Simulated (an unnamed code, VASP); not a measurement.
# Two plane-wave programs on ZrGa2S2

The input INCAR:

```
PREC = Accurate
ENCUT = 520
EDIFF = 1E-6
ISMEAR = 0
SIGMA = 0.1
LREAL = F
LASPH = T
NELM = 150
ALGO = Normal
ISIF = 2
LWAVE = F
LCHARG = T
ISPIN = 2
MAGMOM = 1 0 0 0 0
LORBIT = 11
LMAXMIX = 4
GGA = PE
LELF = T
LVHAR = T
NBANDS = 37
```

The input KPOINTS:

```
regular mesh
0
Gamma
  4 4 4
```

POSCAR

```
ZrGa2S2
1.0
    4.5561876046      0.0000000000      0.0000000000
    0.0000000000      4.5561876046      0.0000000000
    0.0000000000      0.0000000000      5.4191591784
Zr Ga S
1 2 2
Direct
    0.5000000000      0.5000000000      0.5511782505
    0.5000000000      0.0000000000      0.9171383037
    0.0000000000      0.5000000000      0.9171383037
    0.5000000000      0.0000000000      0.3510454161
    0.0000000000      0.5000000000      0.3510454161
```

Input for the unnamed code:

```yaml
crystal:
  lattice:
    - [4.5561876046, 0.0, 0.0]
    - [0.0, 4.5561876046, 0.0]
    - [0.0, 0.0, 5.4191591784]
  atoms:
    - { symbol: Zr, position: [0.5, 0.5, 0.5511782505], spin: 1.0 }
    - { symbol: Ga, position: [0.5, 0.0, 0.9171383037] }
    - { symbol: Ga, position: [0.0, 0.5, 0.9171383037] }
    - { symbol: S, position: [0.5, 0.0, 0.3510454161] }
    - { symbol: S, position: [0.0, 0.5, 0.3510454161] }
basis:
  ecutwfc: 420
kpoints:
  mp_grid: { grid: [4, 4, 4] }
hamiltonian:
  xc: pbe
scf:
  occupations: { method: gaussian, width: 0.1 }
  lower_state_search: "off"
output:
  forces: true
  stress: true
  eigenvalues: true
  populations: true
magnetization:
  spin_polarized: true
```

Alike in both runs: task single point; functional PBE; k mesh 4 × 4 × 4; occupations gaussian, width 0.1 eV; collinear spin.

```csv
,VASP,unnamed code
version,VASP 6.6.1,unnamed code
potentials or method,"VASP PAW PBE potentials, release 64 (Zr_sv, Ga_d, S)","scalar-relativistic, plane waves, PAW"
plane-wave cutoff (eV),520,420
valence electrons in the cell,50,50
```

```tsv
	VASP	unnamed code	unnamed code less VASP
gap on the k mesh at the Fermi level (eV)	none	none	-
pressure (GPa)	-0.1	-0.1	-0.01
rms of the force components (eV/Å)	0.009	0.006	-0.0022
net moment per atom (μB)	0.00	0.00	0.000
```

Atom by atom the forces differ by 0.002 eV/Å (rms over components). A gap of «none» marks a metal or a gap that the smearing closes. The unnamed code's warnings: seeded moment not kept.

How long it took:

- unnamed code: 18 s of wall time on 1 thread of an Arm Neoverse V2, started by `dft run input.yaml --threads 1 --pin off --max-ram 2560MiB --backend cpu --events-out ev --progress --plain --runs-dir out`.

Each time is that of a single run on a shared host, so it is rough. A time includes anything else that the run computed. The unnamed code was a development build. These times show the scale of the cost.
